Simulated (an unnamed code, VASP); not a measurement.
SiPb in VASP and in the unnamed code

```
Pb Si
1.0
     0.00000    2.89116    2.89116
     2.89116    0.00000    2.89116
     2.89116    2.89116    0.00000
Pb Si
1 1
Direct
  0.00000 0.00000 0.00000
  0.50000 0.50000 0.50000
```

Alike in both runs: task electric field gradients; functional PBE; dispersion D3(BJ); k mesh 13 × 13 × 13; occupations gaussian, width 0.1 eV; no spin polarisation.

|  | VASP | unnamed code |
| --- | --- | --- |
| version | VASP 6.6.1 | unnamed code |
| potentials or method | VASP PAW PBE potentials, release 64 (Pb_d, Si) | PAW with the unnamed code's default frozen-core files, scalar-relativistic |
| plane-wave cutoff (eV) | 520 | 420 |
| valence electrons in the cell | 18 | 18 |

```tsv
	VASP	unnamed code	unnamed code less VASP
gap on the k mesh at the Fermi level (eV)	none	none	-
pressure (GPa)	-0.3	-0.2	+0.04
```

A gap of «none» marks a metal or a gap that the smearing closes.

Neither program's run includes spin-orbit coupling.

Run times:

|  | VASP | unnamed code |
| --- | --- | --- |
| wall time | not given | 5.8 s |
| run on | 1 core | 1 thread |
| processor | Intel Xeon 6975P-C (Granite Rapids) | not recorded |
| launch command | `mpirun -np 1 vasp_std > vasp.out` | `dft run input.yaml --threads 1 --pin off --max-ram 2048MiB --backend cpu --events-out ev --progress --plain --runs-dir out` |

Each run was timed once on a shared host, so it is rough. A time includes anything else that the run computed. The unnamed code was a development build.
